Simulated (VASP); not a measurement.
A run of VASP 6.6.1 is set up as follows.

Contents of INCAR:

```
  PREC = Accurate
  ENCUT = 600
  EDIFF = 1E-6
  ISMEAR = -1
  SIGMA = 0.05
  LREAL = False
  LASPH = True
  NELM = 120
  ALGO = Normal
  ISIF = 2
  LWAVE = False
  LCHARG = False
  GGA = PE
  NBANDS = 12
  GGA_COMPAT = False
```

The input KPOINTS:

```
Automatic mesh
0
Gamma
  17 17 16
```

POSCAR

```
Cu
1.0
    2.3556972693      0.0000000000      0.0000000000
   -1.1778486346      2.0400936788      0.0000000000
    0.0000000000      0.0000000000      2.2741440861
Cu
1
Direct
    0.0000000000      0.0000000000      0.0000000000
```

Potentials or basis: VASP PAW PBE potentials, release 64 (Cu).

Launch:

```bash
$ cat potpaw_PBE.64/Cu/POTCAR > POTCAR
$ mpirun -np 1 vasp_std > vasp.out
```

Task: Estimate the pressure.

Result: 32.3 GPa.

Task: What does it give for the band gap on the k mesh?

Result: Zero (an odd number of electrons rules out a gap without spin polarisation).

Stress tensor (GPa, compression positive):
```
32.41  0.00  0.00
 0.00 32.41  0.00
 0.00  0.00 32.00
```

Caveat: the cell stands under pressure.

The PBE single point behind this took 31 s (wall time) on one MPI rank of Intel Xeon 8481C. The host was shared with other jobs, which can slow a run.
